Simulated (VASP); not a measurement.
SnO2:

```
CELL_PARAMETERS angstrom
1.61709 0.93363 4.80059
-1.61709 0.93363 4.80059
0.00000 -1.86726 4.80059
ATOMIC_POSITIONS crystal
Sn 0.50000 0.50000 0.50000
O 0.76283 0.76283 0.76283
O 0.23717 0.23717 0.23717
```

* Program: VASP 6.6.1
* Task: relaxation of cell and atoms
* Functional: BLYP
* Potentials or basis: VASP PAW PBE potentials, release 64 (Sn_d, O)
* Cutoff: 600 eV
* k mesh: 10 × 10 × 10
* Occupations: fermi-dirac, width 0.05 eV
* Spin: no spin polarisation

At the start: pressure 4.4 GPa; volume 14.50 Å³/atom.

Question: How do energy, volume and symmetry change on relaxing?

Answer: Over 24 steps the energy falls by 8.8 meV/atom and the volume is 15.78 Å³/atom (+8.9 %); space group R-3m (No. 166, to 0.1 Å) before and after.

The path:
```
step  energy change (eV)  largest force (eV/Å)  pressure (GPa)  volume (Å³)
   1              0.0000                0.0906            4.35        43.49
   2              0.0002                0.4456           -4.19        46.01
   3             -0.0202                0.1930           -0.15        44.71
   4             -0.0231                0.0848           -0.02        44.76
   5             -0.0235                0.0141            0.05        44.79
   6             -0.0235                0.0187            0.03        44.79
   7             -0.0237                0.0114            0.12        44.81
   8             -0.0239                0.0087            0.39        44.87
   9             -0.0239                0.0187            0.52        44.90
  10             -0.0239                0.0182            0.49        44.91
  11             -0.0240                0.0178            0.51        44.94
  12             -0.0242                0.0134            0.47        45.02
  13             -0.0245                0.0067            0.40        45.16
  14             -0.0249                0.0069            0.26        45.44
  15             -0.0256                0.0331            0.01        46.01
  16             -0.0257                0.0819           -0.39        47.14
  17             -0.0258                0.0453           -0.05        46.38
  18             -0.0258                0.0628           -0.25        46.76
  19             -0.0258                0.0543           -0.17        46.58
  20             -0.0261                0.0279            0.01        46.79
  21             -0.0261                0.0206            0.07        46.85
  22             -0.0262                0.0066            0.18        46.96
  23             -0.0262                0.0000            0.21        47.01
  24             -0.0263                0.0029            0.02        47.34
```

Final structure:
```
Sn O
1.0
     1.64081    0.94732    5.07604
    -1.64081    0.94732    5.07604
     0.00000   -1.89464    5.07604
Sn O
1 2
Direct
  0.50000 0.50000 0.50000
  0.76734 0.76734 0.76734
  0.23266 0.23266 0.23266
```

Caveat: the PAW data sets were made with another functional, which shifts forces and pressure a little.

The BLYP cell relaxation behind this (3 atoms in its input) took 23 min (wall time) on one MPI rank of Intel Xeon 6975P-C (Granite Rapids). Launch command: `mpirun -np 1 vasp_std > vasp.out`. The host was shared with other jobs, which can slow a run.
